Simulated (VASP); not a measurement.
Write the native input for VASP 6.6.1 that does the following.

```yaml
Task: relaxation of cell and atoms
Functional: PBEsol
Potentials_or_basis: VASP PAW PBE potentials, release 64 (In_d, Ga_d, N)
Cutoff: 600 eV
k_mesh: 12 × 12 × 6
Occupations: gaussian, width 0.01 eV
Spin: no spin polarisation
Dipole_correction: no
Further_INCAR_settings: ALGO = Normal; EDIFF = 1e-07; IBRION = 2; EDIFFG = -0.005; NSW = 100; ISIF = 3
```

The structure of InGaN2 lies in POSCAR:

```
InGaN2
1.0
    3.3992882054      0.0000000000      0.0000000000
   -1.6996441027      2.9438699407      0.0000000000
    0.0000000000      0.0000000000      5.5516130000
In Ga N
1 1 2
Direct
    0.0000000000      0.0000000000      0.9984020000
    0.6666666700      0.3333333300      0.4953560000
    0.6666666700      0.3333333300      0.1456170000
    0.0000000000      0.0000000000      0.6022240000
```

These files were run (other wordings do the same):

INCAR

```
PREC = Accurate ; ENCUT = 600
EDIFF = 1E-7 ; ISMEAR = 0
SIGMA = 0.01 ; LREAL = False
LASPH = True ; NELM = 120
ALGO = Normal ; ISIF = 3
LWAVE = False ; LCHARG = False
GGA = PS ; IBRION = 2
NSW = 100 ; EDIFFG = -0.005
GGA_COMPAT = False ; NELMIN = 4
```

KPOINTS

```
Automatic mesh
0
Gamma
  12 12 6
```

Potentials or basis: VASP PAW PBE potentials, release 64 (In_d, Ga_d, N).

Run with:

```sh
$ cat potpaw_PBE.64/In_d/POTCAR potpaw_PBE.64/Ga_d/POTCAR potpaw_PBE.64/N/POTCAR > POTCAR
$ mpirun -np 1 vasp_std > vasp.out
```

It gave:

```json
{
  "Relaxed volume": "13.39 Å³/atom",
  "Relaxed cell": "a = 3.353 Å, b = 3.353 Å, c = 5.499 Å, α = 90.00°, β = 90.00°, γ = 120.00°",
  "Space group after relaxing (to 0.1 Å)": "P3m1 (No. 156)",
  "Energy gained by relaxing": "8.4 meV/atom",
  "Ionic steps": "11",
  "Pressure after relaxing": "0.0 GPa",
  "Band gap on the k mesh": "0.31 eV"
}
```

Caveat: semilocal functionals underestimate gaps, and a narrow one can read as zero; the PAW data sets were made with another functional, which shifts forces and pressure a little; spin-orbit coupling is left out, which moves the levels of the heavy elements.

Run time: 14 min on 1 thread of Intel Xeon 8259CL, on a shared host, peak memory 0.32 GiB.
